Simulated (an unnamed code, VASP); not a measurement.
**Sr: VASP beside the unnamed code**

```xyz
4
Lattice="4.2168 0.0000 0.0000 -2.1084 3.6519 0.0000 0.0000 0.0000 13.8037" Properties=species:S:1:pos:R:3 pbc="T T T"
Sr    2.1084    3.6519   13.8037
Sr    0.0000    0.0000    6.9018
Sr    0.0000    2.4346    3.4509
Sr    2.1084    1.2173   10.3528
```

Alike in both runs: task single point; functional revPBE; k mesh 10 × 10 × 3; occupations fermi-dirac, width 0.1 eV; no spin polarisation.

```csv
,VASP,unnamed code
version,VASP 6.6.1,unnamed code
potentials or method,"VASP PAW PBE potentials, release 64 (Sr_sv)","plane waves (420 eV) with PAW, scalar-relativistic"
plane-wave cutoff (eV),520,420
valence electrons in the cell,40,40
```

|  | VASP | unnamed code | unnamed code less VASP |
| --- | --- | --- | --- |
| pressure (GPa) | 1.1 | 1.1 | -0.01 |

VASP's potentials were made for PBE, not for revPBE.

Cost of the runs:

- unnamed code: 4.2 s of wall time on 2 threads of an Arm Neoverse V1.

Each time is that of a single run on a shared host, so it is rough. A time includes anything else that the run computed. The unnamed code was a development build.
